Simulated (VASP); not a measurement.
# In16SbO23 (a cell with a defect) in VASP: single point with PBE

Aim: the single point of In16SbO23 (a cell with a defect) with PBE.

Program: VASP 6.6.1. These are calculated values, not measurements. Logs are shortened: lines on timing, memory, paths and dates and some standing lists are left out, and cuts for length are marked.

### 1 The cell of the first run

The cell holds a defect, 40 atoms: a = 7.971 Å, b = 7.971 Å, c = 7.971 Å, α = 87.00°, β = 87.00°, γ = 87.00°.

### 2 Single point, PBE

The input, INCAR:

```
PREC     = Accurate       # precision mode
ENCUT    = 520            # plane-wave cutoff, eV
EDIFF    = 1E-6           # SCF threshold, eV
ISMEAR   = -1             # smearing method
SIGMA    = 0.01           # smearing width, eV
LREAL    = Auto         
LASPH    = T              # aspherical terms in the spheres
NELM     = 100            # most SCF steps
ALGO     = Normal         # electronic algorithm
ISIF     = 2              # what is computed and relaxed
LWAVE    = F              # write WAVECAR
LCHARG   = F              # write CHGCAR
GGA      = PE             # functional
NBANDS   = 202            # bands
NELECT   = 352.0
```

The input, KPOINTS:

```
Automatic mesh
0
Gamma
  3 3 3
```

The input, POSCAR:

```
In16SbO23
1.0
   -5.4870000000     -3.1679209270      4.8366666667
    5.4870000000     -3.1679209270      4.8366666667
    0.0000000000      6.3358418540      4.8366666667
In Sb O
16 1 23
Direct
    0.3573100000      0.3573100000      0.3573100000
    0.8573100000      0.8573100000      0.3573100000
    0.8573100000      0.3573100000      0.8573100000
    0.3573100000      0.8573100000      0.8573100000
    0.1426900000      0.1426900000      0.1426900000
    0.6426900000      0.6426900000      0.1426900000
    0.6426900000      0.1426900000      0.6426900000
    0.1426900000      0.6426900000      0.6426900000
    0.6426900000      0.6426900000      0.6426900000
    0.1426900000      0.1426900000      0.6426900000
    0.1426900000      0.6426900000      0.1426900000
    0.6426900000      0.1426900000      0.1426900000
    0.8573100000      0.8573100000      0.8573100000
    0.3573100000      0.3573100000      0.8573100000
    0.3573100000      0.8573100000      0.3573100000
    0.8573100000      0.3573100000      0.3573100000
    0.6010000000      0.3990000000      0.7500000000
    0.1010000000      0.8990000000      0.7500000000
    0.1010000000      0.3990000000      0.2500000000
    0.6010000000      0.8990000000      0.2500000000
    0.7500000000      0.6010000000      0.3990000000
    0.2500000000      0.1010000000      0.3990000000
    0.2500000000      0.6010000000      0.8990000000
    0.7500000000      0.1010000000      0.8990000000
    0.3990000000      0.7500000000      0.6010000000
    0.8990000000      0.2500000000      0.6010000000
    0.8990000000      0.7500000000      0.1010000000
    0.3990000000      0.2500000000      0.1010000000
    0.3990000000      0.6010000000      0.2500000000
    0.8990000000      0.1010000000      0.2500000000
    0.8990000000      0.6010000000      0.7500000000
    0.3990000000      0.1010000000      0.7500000000
    0.2500000000      0.3990000000      0.6010000000
    0.7500000000      0.8990000000      0.6010000000
    0.7500000000      0.3990000000      0.1010000000
    0.2500000000      0.8990000000      0.1010000000
    0.6010000000      0.2500000000      0.3990000000
    0.1010000000      0.7500000000      0.3990000000
    0.1010000000      0.2500000000      0.8990000000
    0.6010000000      0.7500000000      0.8990000000
```

Potentials or basis: VASP PAW PBE potentials, release 64 (In_d, Sb, O).

Launch:

```sh
$ cat potpaw_PBE.64/In_d/POTCAR potpaw_PBE.64/Sb/POTCAR potpaw_PBE.64/O/POTCAR > POTCAR
$ mpirun -np 1 vasp_std > vasp.out
```

OUTCAR:

```text
PREC = Accurate
   ENCUT = 520
   EDIFF = 1E-6
   ISMEAR = -1
   LREAL = Auto
   LASPH = T
   NELM = 100
   ISIF = 2
   GGA = PE
   NELECT = 352.0

 ion  position               nearest neighbor table
   1  0.357  0.357  0.357-  33 2.12  29 2.12  37 2.12  28 2.26  22 2.26  19 2.26   5 3.11  10 3.24
                            11 3.24  12 3.24   6 3.61   8 3.61   7 3.61  17 3.81  14 3.99  14 3.99
   2  0.857  0.857  0.357-  34 2.12  30 2.12  38 2.12  27 2.26  21 2.26  20 2.26   6 3.11   9 3.24
                            11 3.24  12 3.24   5 3.61   8 3.61   7 3.61  13 3.99  13 3.99  16 3.99
   3  0.857  0.357  0.857-  35 2.12  31 2.12  39 2.12  26 2.26  24 2.26  17 2.26   7 3.11  12 3.24
                            10 3.24   9 3.24   8 3.61   6 3.61   5 3.61  16 3.99  16 3.99  13 3.99
   4  0.357  0.857  0.857-  36 2.12  32 2.12  40 2.12  25 2.26  23 2.26  18 2.26   8 3.11  11 3.24
                            10 3.24   9 3.24   7 3.61   6 3.61   5 3.61  15 3.99  15 3.99  13 3.99
   5  0.143  0.143  0.143-  39 2.12  30 2.12  36 2.12  28 2.26  22 2.26  19 2.26   1 3.11  14 3.24
                            15 3.24  16 3.24   2 3.61   4 3.61   3 3.61  10 3.99  10 3.99  11 3.99
   6  0.643  0.643  0.143-  40 2.12  29 2.12  35 2.12  27 2.26  21 2.26  20 2.26   2 3.11  13 3.24
                            15 3.24  16 3.24   1 3.61   4 3.61   3 3.61  17 3.81   9 3.99   9 3.99
   7  0.643  0.143  0.643-  37 2.12  32 2.12  34 2.12  26 2.26  24 2.26  17 2.26   3 3.11  16 3.24
                            14 3.24  13 3.24   4 3.61   2 3.61   1 3.61  12 3.99  12 3.99  10 3.99
   8  0.143  0.643  0.643-  38 2.12  31 2.12  33 2.12  25 2.26  23 2.26  18 2.26   4 3.11  15 3.24
                            14 3.24  13 3.24   3 3.61   2 3.61   1 3.61  11 3.99  11 3.99  10 3.99
   9  0.643  0.643  0.643-  21 2.12  17 2.12  25 2.12  34 2.26  40 2.26  31 2.26  13 3.11   2 3.24
[... 8 lines left out ...]
                             8 3.24   7 3.24  10 3.61  11 3.61  12 3.61   2 3.99   2 3.99   3 3.99
  14  0.357  0.357  0.857-  28 2.12  17 2.12  23 2.12  33 2.26  39 2.26  32 2.26  10 3.11   5 3.24
                             8 3.24   7 3.24   9 3.61  11 3.61  12 3.61   1 3.99   1 3.99   3 3.99
  15  0.357  0.857  0.357-  25 2.12  20 2.12  22 2.12  36 2.26  38 2.26  29 2.26  11 3.11   8 3.24
                             5 3.24   6 3.24  12 3.61   9 3.61  10 3.61   4 3.99   4 3.99   2 3.99
  16  0.857  0.357  0.357-  26 2.12  19 2.12  21 2.12  35 2.26  37 2.26  30 2.26  12 3.11   7 3.24
                             5 3.24   6 3.24  11 3.61   9 3.61  10 3.61  17 3.67   3 3.99   3 3.99
  17  0.601  0.399  0.750-   9 2.12  14 2.12   3 2.26   7 2.26  24 2.83  26 2.83  12 3.67  16 3.67
                             6 3.81   1 3.81
  18  0.101  0.899  0.750-  10 2.12  13 2.12   4 2.26   8 2.26
  19  0.101  0.399  0.250-  11 2.12  16 2.12   1 2.26   5 2.26
  20  0.601  0.899  0.250-  12 2.12  15 2.12   2 2.26   6 2.26
  21  0.750  0.601  0.399-   9 2.12  16 2.12   2 2.26   6 2.26
  22  0.250  0.101  0.399-  10 2.12  15 2.12   1 2.26   5 2.26
  23  0.250  0.601  0.899-  11 2.12  14 2.12   4 2.26   8 2.26
  24  0.750  0.101  0.899-  12 2.12  13 2.12   3 2.26   7 2.26  17 2.83
  25  0.399  0.750  0.601-  15 2.12   9 2.12   4 2.26   8 2.26
  26  0.899  0.250  0.601-  16 2.12  10 2.12   3 2.26   7 2.26  17 2.83
  27  0.899  0.750  0.101-  13 2.12  11 2.12   2 2.26   6 2.26
  28  0.399  0.250  0.101-  14 2.12  12 2.12   1 2.26   5 2.26
  29  0.399  0.601  0.250-   1 2.12   6 2.12  11 2.26  15 2.26
  30  0.899  0.101  0.250-   2 2.12   5 2.12  12 2.26  16 2.26
  31  0.899  0.601  0.750-   3 2.12   8 2.12   9 2.26  13 2.26
  32  0.399  0.101  0.750-   4 2.12   7 2.12  10 2.26  14 2.26
  33  0.250  0.399  0.601-   1 2.12   8 2.12  10 2.26  14 2.26
  34  0.750  0.899  0.601-   2 2.12   7 2.12   9 2.26  13 2.26
  35  0.750  0.399  0.101-   3 2.12   6 2.12  12 2.26  16 2.26
  36  0.250  0.899  0.101-   4 2.12   5 2.12  11 2.26  15 2.26
  37  0.601  0.250  0.399-   7 2.12   1 2.12  12 2.26  16 2.26
  38  0.101  0.750  0.399-   8 2.12   2 2.12  11 2.26  15 2.26
  39  0.101  0.250  0.899-   5 2.12   3 2.12  10 2.26  14 2.26
  40  0.601  0.750  0.899-   6 2.12   4 2.12   9 2.26  13 2.26

  LATTYP: Found a trigonal (rhomboedric) cell.
 ALAT       =     7.9709620777
 COS(alpha) =     0.0522835256

  Lattice vectors:

 A1 = (  -5.4870000000,  -3.1679209270,   4.8366666667)
 A2 = (   5.4870000000,  -3.1679209270,   4.8366666667)
 A3 = (   0.0000000000,   6.3358418540,   4.8366666667)

Analysis of symmetry for initial positions (statically):
=====================================================================
 Subroutine PRICEL returns:
 Original cell was already a primitive cell.

 Routine SETGRP: Setting up the symmetry group for a
 trigonal (rhombohedral) supercell.

 Subroutine GETGRP returns: Found  2 space group operations
 (whereof  1 operations were pure point group operations)
 out of a pool of 12 trial point group operations.

The static configuration has the point symmetry C_1 .
 The point group associated with its full space group is C_2 .

[... 132 lines left out ...]

  Length of vectors
     0.041927516  0.041927516  0.041927516

  Shift w.r.t. Gamma in fractional coordinates (k-lattice)
     0.000000000  0.000000000  0.000000000

 Subroutine IBZKPT returns following result:
 ===========================================

 Found     10 irreducible k-points:

 Following reciprocal coordinates:
            Coordinates               Weight
  0.000000  0.000000  0.000000      1.000000
  0.333333 -0.000000  0.000000      4.000000
 -0.000000 -0.000000  0.333333      2.000000
  0.333333  0.333333  0.000000      2.000000
 -0.333333  0.000000 -0.333333      4.000000
 -0.333333  0.333333  0.000000      2.000000
  0.333333 -0.000000 -0.333333      4.000000
  0.333333  0.333333  0.333333      2.000000
 -0.333333  0.333333  0.333333      4.000000
  0.333333  0.333333 -0.333333      2.000000
   k-points           NKPTS =     10   k-points in BZ     NKDIM =     10   number of bands    NBANDS=    202
   number of dos      NEDOS =    301   number of ions     NIONS =     40
   total plane-waves  NPLWV = 216000
   dimension x,y,z NGX =    60 NGY =   60 NGZ =   60
   dimension x,y,z NGXF=   120 NGYF=  120 NGZF=  120
   ions per type =              16   1  23
   NGX,Y,Z   is equivalent  to a cutoff of  12.51, 12.51, 12.51 a.u.
   NGXF,Y,Z  is equivalent  to a cutoff of  25.03, 25.03, 25.03 a.u.
 SYSTEM =  unknown system
   PREC   = accura    normal or accurate (medium, high low for compatibility)
   ISTART =      0    job   : 0-new  1-cont  2-samecut
   ICHARG =      2    charge: 1-file 2-atom 10-const
   ISPIN  =      1    spin polarized calculation?
   LNONCOLLINEAR =      F non collinear calculations
   LSORBIT =      F    spin-orbit coupling
   LASPH  =      T    aspherical Exc in radial PAW
   ENCUT  =  520.0 eV  38.22 Ry    6.18 a.u.  14.82 14.82 14.82*2*pi/ulx,y,z
   NELM   =    100;   NELMIN=  2; NELMDL= -5     # of ELM steps
   EDIFF  = 0.1E-05   stopping-criterion for ELM
   LREAL  =      T    real-space projection
   EDIFFG = 0.1E-04   stopping-criterion for IOM
   NSW    =      0    number of steps for IOM
   IBRION =     -1    ionic relax: 0-MD 1-quasi-New 2-CG
   NFREE  =      0    steps in history (QN), initial steepest desc. (CG)
   ISIF   =      2    stress and relaxation
   ISYM   =      2    0-nonsym 1-usesym 2-fastsym
   POTIM  = 0.5000    time-step for ionic-motion
   TEBEG  =    0.0;   TEEND  =   0.0 temperature during run
   PSTRESS=    0.0 pullay stress
   NELECT =     352.0000    total number of electrons
   NUPDOWN=      -1.0000    fix difference up-down
   EMIN   =  10.00;   EMAX   =-10.00  energy-range for DOS
   EFERMI =   0.00;   METHOD = LEGACY
   ISMEAR =    -1;   SIGMA  =   0.01  broadening in eV -4-tet -1-fermi 0-gaus
   EFERMI_NEDOS =   21; number of points for ismear=-14 and -15
   IALGO  =     38    algorithm
   IMIX   =      4    mixing-type and parameters
     AMIX     =   0.40;   BMIX     =  1.00
     AMIX_MAG =   1.60;   BMIX_MAG =  1.00
  volume/ion in A,a.u.               =      12.61        85.10
  Fermi-wavevector in a.u.,A,eV,Ry     =   1.452068  2.744010 28.687886  2.108500
  Thomas-Fermi vector in A             =   2.569492
   LORBIT       =      0    0 simple, 1 ext, 2 COOP (PROOUT), +10 PAW based schemes
   GGA     = PE    functional components
   LHFCALC =     F    Hartree Fock is set to
   AEXX    =    0.0000 exact exchange contribution
   IVDW    =     0    specifies the selected vdW correction
   LEPSILON=     F    determine dielectric tensor
   LRPA    =     F    only Hartree local field effects (RPA)
 non-spin polarized calculation
  energy-cutoff  :      520.00
  volume of cell :      504.44
 maximum number of plane-waves:     13620
   NGX = 29   NGY = 29   NGZ = 29

 number of electron     352.0000031 magnetization

 Free energy of the ion-electron system (eV)
  ---------------------------------------------------
  ext. energy  EPLUGINS =         0.00000000
  ---------------------------------------------------
  free energy    TOTEN  =      -195.30457545 eV

  energy without entropy =     -195.30415096  energy(sigma->0) =     -195.30436320

 E-fermi :   8.0290     XC(G=0): -11.3929

 val. band max:        7.9954936189   @ k =  -0.3333   0.3333   0.0000
 cond. band min:       8.0547561878   @ k =   0.0000   0.0000   0.0000
 fundamental gap:      0.0592625689
 Fermi energy:         8.0289811423

 k-point     1 :       0.0000    0.0000    0.0000
  band No.  band energies     occupation
      1     -11.5045      2.00000
      2     -11.0975      2.00000
      3     -11.0559      2.00000
      4     -11.0422      2.00000
      5     -10.8372      2.00000
      6     -10.8250      2.00000
[... 1899 lines left out ...]
    187      12.2414      0.00000
    188      12.3501      0.00000
 [bands above 188 left out]

------------------------ aborting loop because EDIFF is reached ----------------------------------------

  FORCE on cell =-STRESS in cart. coord.  units (eV):
  Direction    XX          YY          ZZ          XY          YZ          ZX
  --------------------------------------------------------------------------------------
  -------------------------------------------------------------------------------------
  Total       91.9635824     93.1157485     81.0948002      0.0000000    -17.1160256      0.0000000
  in kB      292.0920670    295.7515436    257.5709556      0.0000000    -54.3634247      0.0000000
  external PRESSURE =     281.8048554 kB  Pullay stress =       0.0000000 kB

 VOLUME and BASIS-vectors are now :
 -----------------------------------------------------------------------------
  energy-cutoff  :      520.00
  volume of cell :      504.44
      direct lattice vectors                 reciprocal lattice vectors
    -5.487000000 -3.167920927  4.836666667    -0.091124476 -0.052610741  0.068917988
     5.487000000 -3.167920927  4.836666667     0.091124476 -0.052610741  0.068917988
     0.000000000  6.335841854  4.836666667     0.000000000  0.105221482  0.068917988

 POSITION                                       TOTAL-FORCE (eV/Angst)
 -----------------------------------------------------------------------------------
      0.00000      0.00000      5.18457        -0.167526      0.021296      0.022970
      0.00000     -3.16792     10.02123        -0.077542      0.009932     -0.136305
     -2.74350      1.58396     10.02123        -6.075577     -0.041027      5.973545
      2.74350      1.58396     10.02123         0.028949     -0.178719     -0.055642
      0.00000      0.00000      2.07043        -0.077542     -0.009932      0.136305
      0.00000     -3.16792      6.90710        -0.167526     -0.021296     -0.022970
[... 32 lines left out ...]
      0.81756      4.58398      6.04583         0.120445     -0.105020      0.144301
      0.81756      1.41606     10.88250         0.411390      0.085074      0.743358
 -----------------------------------------------------------------------------------
    total drift:                               -0.002370     -0.000000      0.000000

  FREE ENERGIE OF THE ION-ELECTRON SYSTEM (eV)
  ---------------------------------------------------
  free  energy   TOTEN  =      -195.3045754515 eV

  energy  without entropy=     -195.3041509585  energy(sigma->0) =     -195.30436320
```

Run time: 33 min. Hardware: 1 thread of Intel Xeon Platinum 8488C (Sapphire Rapids), shared host; peak memory 0.88 GiB.

Results:

* Free energy: -195.3046 eV
* Largest force: 13.055 eV/Å

Forces in eV/Å, atoms in the order of the input:
```
In  -0.168  0.021  0.023
In  -0.078  0.010 -0.136
In  -6.076 -0.041  5.974
In   0.029 -0.179 -0.056
In  -0.078 -0.010  0.136
In  -0.168 -0.021 -0.023
In  -6.076  0.041 -5.974
In   0.029  0.179  0.056
In   6.884 -9.927  4.948
In  -0.041 -0.055 -0.051
In  -0.008 -0.132 -0.129
In   0.155 -0.026  0.015
In  -0.041  0.055  0.051
In   6.884  9.927 -4.948
In  -0.008  0.132  0.129
In   0.155  0.026 -0.015
Sb  -1.303  0.000  0.000
O   -0.017  0.000  0.000
O   -0.155 -0.067  0.012
O   -0.155  0.067 -0.012
O    0.138 -1.140  0.049
O    0.030 -0.158 -0.095
O    0.956  0.259  0.151
O   -1.311  0.953 -0.019
O    0.956 -0.259 -0.151
O   -1.311 -0.953  0.019
O    0.030  0.158  0.095
O    0.138  1.140 -0.049
O    0.225  0.000  0.000
O   -0.020  0.000  0.000
O   -0.077 -1.142  1.470
O   -0.077  1.142 -1.470
O    0.411 -0.085 -0.743
O    0.120  0.105 -0.144
O   -0.219  0.998  0.965
O   -0.033  0.214  0.048
O   -0.219 -0.998 -0.965
O   -0.033 -0.214 -0.048
O    0.120 -0.105  0.144
O    0.411  0.085  0.743
```

Caveat: the cell carries a net charge on a neutralising background, which shifts energy and pressure; the cell is charged against a uniform background, so pressure and absolute levels hang on convention; spin-orbit coupling is left out, which moves the levels of the heavy elements.
